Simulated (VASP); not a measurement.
# Cu (P6_3/mmc) in VASP: a series of runs

Cu is run at these levels: PBEsol; tasks: single point.

Everything below comes from runs of VASP 6.6.1. Logs are shortened: lines on timing, memory, paths and dates and some standing lists are left out, and cuts for length are marked.

## 1. The cell of the first run

It takes space group P6_3/mmc (No. 194, hexagonal). Conventional cell: a = 2.534 Å, b = 2.534 Å, c = 4.442 Å, α = 90.00°, β = 90.00°, γ = 120.00°. Cu (site symmetry -6m2) has 12 Cu at 2.53 to 2.66 Å within 3.3 Å.

This isn't the form of Cu at room conditions, which is fcc.

## 2. Single point, PBEsol (strain +0.000 along x and y, +0.080 along z)

The input, INCAR:

```
SYSTEM = Cu
PREC     = Accurate       ! precision mode
ENCUT    = 520            ! plane-wave cutoff, eV
EDIFF    = 1E-6           ! SCF threshold, eV
ISMEAR   = 0              ! smearing method
SIGMA    = 0.15           ! smearing width, eV
LREAL    = .FALSE.        ! projectors in reciprocal space
LASPH    = .TRUE.         ! aspherical terms in the spheres
NELM     = 80             ! most SCF steps
ALGO     = Fast           ! electronic algorithm
ISIF     = 2              ! what is computed and relaxed
LWAVE    = .FALSE.        ! write WAVECAR
LCHARG   = .FALSE.        ! write CHGCAR
GGA      = PS             ! functional
NBANDS   = 18             ! bands
```

The input, KPOINTS:

```
regular mesh
0
G
  24 24 12
  0 0 0
```

The input, POSCAR:

```
Cu
1.0
    2.5340966698      0.0000000000      0.0000000000
   -1.2670483349      2.1945920917      0.0000000000
    0.0000000000      0.0000000000      4.4415766800
Cu
2
Direct
    0.3333333333      0.6666666667      0.2500000000
    0.6666666667      0.3333333333      0.7500000000
```

Potentials or basis: VASP PAW PBE potentials, release 64 (Cu).

On the command line:

```sh
$ cat potpaw_PBE.64/Cu/POTCAR > POTCAR
$ mpirun -np 1 vasp_std > vasp.out
```

OUTCAR:

```text
SYSTEM = Cu
   PREC = Accurate
   ENCUT = 520
   EDIFF = 1E-6
   ISMEAR = 0
   LREAL = .FALSE.
   LASPH = .TRUE.
   NELM = 80
   ISIF = 2
   GGA = PS

 ion  position               nearest neighbor table
   1  0.333  0.667  0.250-   2 2.66   2 2.66   2 2.66   2 2.66   2 2.66   2 2.66
   2  0.667  0.333  0.750-   1 2.66   1 2.66   1 2.66   1 2.66   1 2.66   1 2.66

  LATTYP: Found a hexagonal cell.
 ALAT       =     2.5340966698
 C/A-ratio  =     1.7527258265

  Lattice vectors:

 A1 = (   2.5340966698,   0.0000000000,   0.0000000000)
 A2 = (  -1.2670483349,   2.1945920917,   0.0000000000)
 A3 = (   0.0000000000,   0.0000000000,   4.4415766800)

Analysis of symmetry for initial positions (statically):
=====================================================================
 Subroutine PRICEL returns:
 Original cell was already a primitive cell.

 Routine SETGRP: Setting up the symmetry group for a
 hexagonal supercell.

 Subroutine GETGRP returns: Found 24 space group operations
 (whereof 12 operations were pure point group operations)
 out of a pool of 24 trial point group operations.

The static configuration has the point symmetry D_3d.
 The point group associated with its full space group is D_6h.

Analysis of symmetry for dynamics (positions and initial velocities):
=====================================================================
 Subroutine PRICEL returns:
 Original cell was already a primitive cell.

 Routine SETGRP: Setting up the symmetry group for a
 hexagonal supercell.

 Subroutine GETGRP returns: Found 24 space group operations
 (whereof 12 operations were pure point group operations)
 out of a pool of 24 trial point group operations.

The dynamic configuration has the point symmetry D_3d.
 The point group associated with its full space group is D_6h.

 Subroutine INISYM returns: Found 24 space group operations
 (whereof 12 operations are pure point group operations),
 and found     1 'primitive' translations

----------------------------------------------------------------------------------------

                                     Primitive cell

  volume of cell :      24.7010

  direct lattice vectors                    reciprocal lattice vectors
     2.534096670  0.000000000  0.000000000     0.394617937  0.227832772  0.000000000
    -1.267048335  2.194592092  0.000000000     0.000000000  0.455665544  0.000000000
     0.000000000  0.000000000  4.441576680     0.000000000  0.000000000  0.225145274

  length of vectors
     2.534096670  2.534096670  4.441576680     0.455665544  0.455665544  0.225145274

  position of ions in fractional coordinates (direct lattice)
     0.333333333  0.666666667  0.250000000
     0.666666667  0.333333333  0.750000000

  ion indices of the primitive-cell ions
   primitive index   ion index
                 1           1
                 2           2

----------------------------------------------------------------------------------------

 KPOINTS: regular mesh

Automatic generation of k-mesh.
 Grid dimensions read from file:
 generate k-points for:   24   24   12

 Generating k-lattice:

  Cartesian coordinates                     Fractional coordinates (reciprocal lattice)
     0.016442414  0.009493032  0.000000000     0.041666667  0.000000000  0.000000000
     0.000000000  0.018986064  0.000000000     0.000000000  0.041666667  0.000000000
     0.000000000  0.000000000  0.018762106     0.000000000  0.000000000  0.083333333

  Length of vectors
     0.018986064  0.018986064  0.018762106

  Shift w.r.t. Gamma in fractional coordinates (k-lattice)
     0.000000000  0.000000000  0.000000000

 Subroutine IBZKPT returns following result:
 ===========================================

 Found    427 irreducible k-points:

 Following reciprocal coordinates:
            Coordinates               Weight
  0.000000  0.000000  0.000000      1.000000
  0.041667 -0.000000  0.000000      6.000000
  0.083333  0.000000  0.000000      6.000000
  0.125000 -0.000000  0.000000      6.000000
  0.166667  0.000000  0.000000      6.000000
  0.208333 -0.000000  0.000000      6.000000
[... 16 lines left out ...]
  0.416667  0.041667  0.000000     12.000000
  0.458333  0.041667  0.000000     12.000000
 [... further k-points ...]
   k-points           NKPTS =    427   k-points in BZ     NKDIM =    427   number of bands    NBANDS=     18
   number of dos      NEDOS =    301   number of ions     NIONS =      2
   total plane-waves  NPLWV =  14400
   dimension x,y,z NGX =    20 NGY =   20 NGZ =   36
   dimension x,y,z NGXF=    40 NGYF=   40 NGZF=   72
   ions per type =               2
   NGX,Y,Z   is equivalent  to a cutoff of  13.12, 13.12, 13.47 a.u.
   NGXF,Y,Z  is equivalent  to a cutoff of  26.24, 26.24, 26.95 a.u.
 SYSTEM =  Cu
   PREC   = accura    normal or accurate (medium, high low for compatibility)
   ISTART =      0    job   : 0-new  1-cont  2-samecut
   ICHARG =      2    charge: 1-file 2-atom 10-const
   ISPIN  =      1    spin polarized calculation?
   LNONCOLLINEAR =      F non collinear calculations
   LSORBIT =      F    spin-orbit coupling
   LASPH  =      T    aspherical Exc in radial PAW
   ENCUT  =  520.0 eV  38.22 Ry    6.18 a.u.   4.71  4.71  8.26*2*pi/ulx,y,z
   NELM   =     80;   NELMIN=  2; NELMDL= -5     # of ELM steps
   EDIFF  = 0.1E-05   stopping-criterion for ELM
   LREAL  =      F    real-space projection
   EDIFFG = 0.1E-04   stopping-criterion for IOM
   NSW    =      0    number of steps for IOM
   IBRION =     -1    ionic relax: 0-MD 1-quasi-New 2-CG
   NFREE  =      0    steps in history (QN), initial steepest desc. (CG)
   ISIF   =      2    stress and relaxation
   ISYM   =      2    0-nonsym 1-usesym 2-fastsym
   POTIM  = 0.5000    time-step for ionic-motion
   TEBEG  =    0.0;   TEEND  =   0.0 temperature during run
   PSTRESS=    0.0 pullay stress
   NELECT =      22.0000    total number of electrons
   NUPDOWN=      -1.0000    fix difference up-down
   EMIN   =  10.00;   EMAX   =-10.00  energy-range for DOS
   EFERMI =   0.00;   METHOD = LEGACY
   ISMEAR =     0;   SIGMA  =   0.15  broadening in eV -4-tet -1-fermi 0-gaus
   EFERMI_NEDOS =   21; number of points for ismear=-14 and -15
   IALGO  =     68    algorithm
   IMIX   =      4    mixing-type and parameters
     AMIX     =   0.40;   BMIX     =  1.00
     AMIX_MAG =   1.60;   BMIX_MAG =  1.00
  volume/ion in A,a.u.               =      12.35        83.35
  Fermi-wavevector in a.u.,A,eV,Ry     =   1.575110  2.976527 33.755685  2.480973
  Thomas-Fermi vector in A             =   2.676144
   LORBIT       =      0    0 simple, 1 ext, 2 COOP (PROOUT), +10 PAW based schemes
   GGA     = PS    functional components
   LHFCALC =     F    Hartree Fock is set to
   AEXX    =    0.0000 exact exchange contribution
   IVDW    =     0    specifies the selected vdW correction
   LEPSILON=     F    determine dielectric tensor
   LRPA    =     F    only Hartree local field effects (RPA)
 non-spin polarized calculation
 RMM-DIIS sequential band-by-band and
 Gauss-broadening in eV      SIGMA  =   0.15
  energy-cutoff  :      520.00
  volume of cell :       24.70
 maximum number of plane-waves:       683
 NGX is ok and might be reduce to    20

 number of electron      22.0000001 magnetization

 Free energy of the ion-electron system (eV)
  ---------------------------------------------------
  ext. energy  EPLUGINS =         0.00000000
  ---------------------------------------------------
  free energy    TOTEN  =        -8.50071348 eV

  energy without entropy =       -8.49109548  energy(sigma->0) =       -8.49590448

 E-fermi :   6.8668     XC(G=0): -12.6450

 val. band max:        6.8655513944   @ k =   0.3750   0.1250   0.2500
 cond. band min:       6.8697753840   @ k =   0.5000  -0.0000   0.2500
 fundamental gap:      0.0042239896
 Fermi energy:         6.8667795241

 k-point     1 :       0.0000    0.0000    0.0000
  band No.  band energies     occupation
      1      -2.1912      2.00000
      2       1.8282      2.00000
      3       3.7377      2.00000
      4       4.0119      2.00000
      5       4.0119      2.00000
      6       4.1575      2.00000
[... 10 lines left out ...]
     17      29.4341      0.00000
     18      30.9928      0.00000

 k-point     2 :       0.0417   -0.0000    0.0000
  band No.  band energies     occupation
      1      -2.1338      2.00000
      2       1.8663      2.00000
      3       3.7403      2.00000
      4       4.0059      2.00000
      5       4.0327      2.00000
      6       4.1452      2.00000
[... 10 lines left out ...]
     17      28.8125      0.00000
     18      31.2720      0.00000

 k-point     3 :       0.0833    0.0000    0.0000
  band No.  band energies     occupation
      1      -1.9623      2.00000
      2       1.9768      2.00000
      3       3.7382      2.00000
      4       3.9971      2.00000
      5       4.0942      2.00000
      6       4.1131      2.00000
[... 10 lines left out ...]
     17      28.2914      0.00000
     18      31.5712      0.00000

 k-point     4 :       0.1250   -0.0000    0.0000
  band No.  band energies     occupation
      1      -1.6797      2.00000
      2       2.1483      2.00000
      3       3.7100      2.00000
      4       3.9874      2.00000
      5       4.0513      2.00000
      6       4.0935      2.00000
[... 375 lines left out ...]
      4       3.7815      2.00000
      5       4.0002      2.00000
      6       4.1051      2.00000
[... 10 lines left out ...]
     17      20.6219      0.00000
     18      26.9594      0.00000

 k-point    23 :       0.4167    0.0417    0.0000
  band No.  band energies     occupation
      1       2.1372      2.00000
      2       2.5536      2.00000
      3       2.7891      2.00000
      4       3.9489      2.00000
      5       3.9568      2.00000
      6       4.1518      2.00000
[... 10 lines left out ...]
     17      20.3059      0.00000
     18      26.8375      0.00000

 k-point    24 :       0.4583    0.0417    0.0000
  band No.  band energies     occupation
      1       2.2932      2.00000
      2       2.4952      2.00000
      3       2.7638      2.00000
      4       3.9342      2.00000
      5       4.0919      2.00000
      6       4.1341      2.00000
[... 10 lines left out ...]
     17      20.1482      0.00000
     18      26.7802      0.00000

 [... further k-points ...]

------------------------ aborting loop because EDIFF is reached ----------------------------------------

  FORCE on cell =-STRESS in cart. coord.  units (eV):
  Direction    XX          YY          ZZ          XY          YZ          ZX
  --------------------------------------------------------------------------------------
  -------------------------------------------------------------------------------------
  Total       -1.1325059     -1.1325059     -2.5642473      0.0000000      0.0000000      0.0000000
  in kB      -73.4576261    -73.4576261   -166.3245406      0.0000000      0.0000000      0.0000000
  external PRESSURE =    -104.4132643 kB  Pullay stress =       0.0000000 kB

 VOLUME and BASIS-vectors are now :
 -----------------------------------------------------------------------------
  energy-cutoff  :      520.00
  volume of cell :       24.70
      direct lattice vectors                 reciprocal lattice vectors
     2.534096670  0.000000000  0.000000000     0.394617937  0.227832772  0.000000000
    -1.267048335  2.194592092  0.000000000     0.000000000  0.455665544  0.000000000
     0.000000000  0.000000000  4.441576680     0.000000000  0.000000000  0.225145274

 POSITION                                       TOTAL-FORCE (eV/Angst)
 -----------------------------------------------------------------------------------
     -0.00000      1.46306      1.11039        -0.000000      0.000000      0.000000
      1.26705      0.73153      3.33118         0.000000     -0.000000      0.000000
 -----------------------------------------------------------------------------------
    total drift:                                0.000000     -0.000000      0.000000

  FREE ENERGIE OF THE ION-ELECTRON SYSTEM (eV)
  ---------------------------------------------------
  free  energy   TOTEN  =        -8.5007134820 eV

  energy  without entropy=       -8.4910954813  energy(sigma->0) =       -8.49590448
```

It took 6.8 min on 1 thread of Intel Xeon 8259CL, shared host; peak memory 0.23 GiB.

What came out:

```yaml
Free_energy: -8.5007 eV
Pressure: -10.4 GPa
Band_gap_on_the_k_mesh: zero (bands 11 and 12 overlap by 6.16 eV)
```

Stress tensor (GPa, compression positive):
```
 -7.35   0.00   0.00
  0.00  -7.35   0.00
  0.00   0.00 -16.63
```

Caveat: the cell differs from its parent crystal (strain +0.000 along x and y, +0.080 along z); the stress differs along the axes, from -17 to -7 GPa; the PAW data sets were made with another functional, which shifts forces and pressure a little.

## 3. Single point, PBEsol (strain +0.040 along x and y, +0.000 along z)

The input, INCAR:

```
SYSTEM = Cu
PREC     = Accurate       ! precision mode
ENCUT    = 520            ! plane-wave cutoff, eV
EDIFF    = 1E-6           ! SCF threshold, eV
ISMEAR   = 0              ! smearing method
SIGMA    = 0.15           ! smearing width, eV
LREAL    = .False.        ! projectors in reciprocal space
LASPH    = .True.         ! aspherical terms in the spheres
NELM     = 100            ! most SCF steps
ALGO     = Fast           ! electronic algorithm
ISIF     = 2              ! what is computed and relaxed
LWAVE    = .False.        ! write WAVECAR
LCHARG   = .False.        ! write CHGCAR
GGA      = PS             ! functional
NBANDS   = 18             ! bands
```

The input, KPOINTS:

```
regular mesh
0
Gamma
  24 24 12
  0 0 0
```

The input, POSCAR:

```
Cu
1.0
    2.6354605366      0.0000000000      0.0000000000
   -1.3177302683      2.2823757754      0.0000000000
    0.0000000000      0.0000000000      4.1125710000
Cu
2
Direct
    0.3333333333      0.6666666667      0.2500000000
    0.6666666667      0.3333333333      0.7500000000
```

Potentials or basis: VASP PAW PBE potentials, release 64 (Cu).

On the command line:

```sh
$ cat potpaw_PBE.64/Cu/POTCAR > POTCAR
$ mpirun -np 1 vasp_std > vasp.out
```

It took 5 min on 1 thread of Intel Xeon 8259CL, shared host; peak memory 0.23 GiB.

The run converged. Its results:

```yaml
Free_energy: -8.5124 eV
Pressure: -11.0 GPa
Band_gap_on_the_k_mesh: zero (bands 11 and 12 overlap by 5.57 eV)
```

Stress tensor (GPa, compression positive):
```
-13.27   0.00   0.00
  0.00 -13.27   0.00
  0.00   0.00  -6.55
```

Levels at points of the mesh, in eV from the Fermi level:
```tsv
k point	band 7	band 8	band 9	band 10	band 11	band 12	band 13	band 14	band 15	band 16
(0.00, 0.00, 0.00)	-2.60	-2.48	-2.48	-1.66	-1.66	-0.48	4.14	20.04	20.04	20.37
(0.50, 0.00, 0.00)	-2.51	-1.66	-1.54	-1.49	-0.10	1.28	7.72	8.21	10.61	10.86
(0.00, 0.00, 0.50)	-2.91	-2.91	-1.87	-1.87	-1.87	-1.87	13.21	13.21	21.07	21.07
(0.50, 0.00, 0.50)	-1.83	-1.83	-1.58	-1.58	0.47	0.47	4.47	4.47	15.11	15.11
```

Caveat: the cell differs from its parent crystal (strain +0.040 along x and y, +0.000 along z); the stress differs along the axes, from -13 to -7 GPa; the PAW data sets were made with another functional, which shifts forces and pressure a little.

The gap in the log of VASP goes by the Fermi energy; the results here count the filled bands.